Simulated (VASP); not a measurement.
Wanted: the native input for a VASP 6.6.1 run.

```
Task                   : single point
Functional             : LDA
Potentials or basis    : VASP PAW LDA potentials, release 64 (O, H, Na_pv)
Cutoff                 : 520 eV
k mesh                 : 1 × 1 × 1
Occupations            : fermi-dirac, width 0.02 eV
Spin                   : no spin polarisation
Dipole correction      : no
Further INCAR settings : ALGO = Normal; EDIFF = 1e-06; NBANDS = 47
```

The structure of NaH13O7 lies in POSCAR:

```
NaH13O7
1.0
    6.0731780000      0.0000000000      0.0000000000
    0.0000000000      6.0731780000      0.0000000000
    0.0000000000      0.0000000000      6.0731780000
O H Na
7 13 1
Direct
    0.5121371381      0.3630718546      0.7133497487
    0.1643785181      0.5508318709      0.8325130599
    0.4681404036      1.0071991962      0.3745979453
    0.9005334604      0.2459338422     -0.0306100035
    0.0584866770     -0.1495921904      0.2376350570
   -0.1250086857      0.8561909432      0.7876436357
   -0.2477944826      0.6043458631      0.4622456315
    0.6061571059      0.4773448102      0.6242366023
    0.6241213414      0.3035972270      0.8224030318
    0.0704738112      0.4327223737      0.8619704543
    0.3235373638      0.4739363806      0.7891584933
    0.3962340639      0.9276197734      0.4915054359
    0.4662468316      1.1477516384      0.4586560776
    0.9271916614      0.2361695969      0.1242018594
    0.8867186175      0.0845850393     -0.0798922739
    0.0503031526     -0.2309993219      0.3765573807
    0.1887973644     -0.0546666012      0.2394133681
    0.0098959721      0.7622862363      0.7666332190
   -0.2123764527      0.8081600770      0.6535458042
   -0.1133673342      0.5183941587      0.5221319052
    0.7198208253      0.7254027463      0.1223576849
```

These files were run (other wordings do the same):

INCAR

```
SYSTEM = NaH13O7
PREC = Accurate
ENCUT = 520
EDIFF = 1E-6
ISMEAR = -1
SIGMA = 0.02
LREAL = .False.
LASPH = .True.
NELM = 120
ALGO = Normal
ISIF = 2
LWAVE = .False.
LCHARG = .False.
NBANDS = 47
GGA_COMPAT = .False.
```

KPOINTS

```
Automatic mesh
0
Gamma
  1 1 1
  0 0 0
```

Potentials or basis: VASP PAW LDA potentials, release 64 (O, H, Na_pv).

The run is started by

```bash
$ cat potpaw_LDA.64/O/POTCAR potpaw_LDA.64/H/POTCAR potpaw_LDA.64/Na_pv/POTCAR > POTCAR
$ mpirun -np 1 vasp_gam > vasp.out
```

It gave:

```json
{
 "Pressure": "-0.8 GPa",
 "Largest force": "4.283 eV/Å"
}
```

Caveat: the k points lie up to 1.03 Å⁻¹ apart, too coarse for converged energies, forces and pressures; the atoms stand as in a frame of molecular dynamics.

Run time: 20 s on 1 thread of Intel Xeon 8481C, with other jobs on the host, peak memory 0.23 GiB.
